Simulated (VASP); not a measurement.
Runs of VASP 6.6.1 on B2SbP. It takes space group R3m (No. 160, trigonal). Conventional cell: a = 3.468 Å, b = 3.468 Å, c = 17.061 Å, α = 90.00°, β = 90.00°, γ = 120.00°. Within 2.6 Å of P (site symmetry 3m) lie 4 B at 1.93 to 2.09 Å. Sb (site symmetry 3m) has 4 B at 2.18 to 2.29 Å within 2.9 Å. Within 2.8 Å of B (site symmetry 3m) lie 3 P at 2.09 Å and 1 Sb at 2.29 Å. Within 2.6 Å of B (site symmetry 3m) lie 1 P at 1.93 Å and 3 Sb at 2.18 Å. 

```csv
level,potentials or basis,k mesh,cutoff (eV),gap on the mesh (eV),pressure (GPa),largest force (eV/Å)
PBEsol,"VASP PAW PBE potentials, release 64 (P, Sb, B)",4 × 4 × 4,500,0.38,(a),0.14
LDA,"VASP PAW LDA potentials, release 64 (P, Sb, B)",4 × 4 × 4,500,0.45,(b),0.14
PBE,"VASP PAW PBE potentials, release 64 (P, Sb, B)",6 × 6 × 6,500,0.46,1.7,0.17
PBE,"VASP PAW PBE potentials, release 64 (P, Sb, B)",4 × 4 × 4,500,0.46,(c),0.19
PBE,"VASP PAW PBE potentials, release 64 (P, Sb, B)",8 × 8 × 8,500,0.44,1.7,0.17
r2SCAN,"VASP PAW PBE potentials, release 64 (P, Sb, B)",4 × 4 × 4,550,0.59,0.4,0.13
```

Alike in all rows: task single point; no spin polarisation; cell as given; smearing gaussian 0.01 eV.

Problem. Estimate the missing entries.

Solution. (a) -0.9; (b) -3.6; (c) 1.9.

Caveats: some runs use coarse meshes; semilocal functionals underestimate gaps, and a narrow one can read as zero; spin-orbit coupling is left out, which moves the levels of the heavy elements; the PAW data sets were made with another functional, which shifts forces and pressure a little (at least some runs).

A k mesh can miss the band edges, and the runs leave out spin-orbit coupling on Sb.

Wall-clock times with 4 atoms in the input: LDA single point, 39 s; PBEsol single point, 50 s; PBE single point (3 runs), 52 s to 3.3 min each; r2SCAN single point, 2.7 min. They ran on one MPI rank of Intel Xeon 8259CL. Launch command: `mpirun -np 1 vasp_std > vasp.out`. The times give a sense of scale, and aren't a controlled comparison. The hosts were shared with other jobs, which can slow a run.
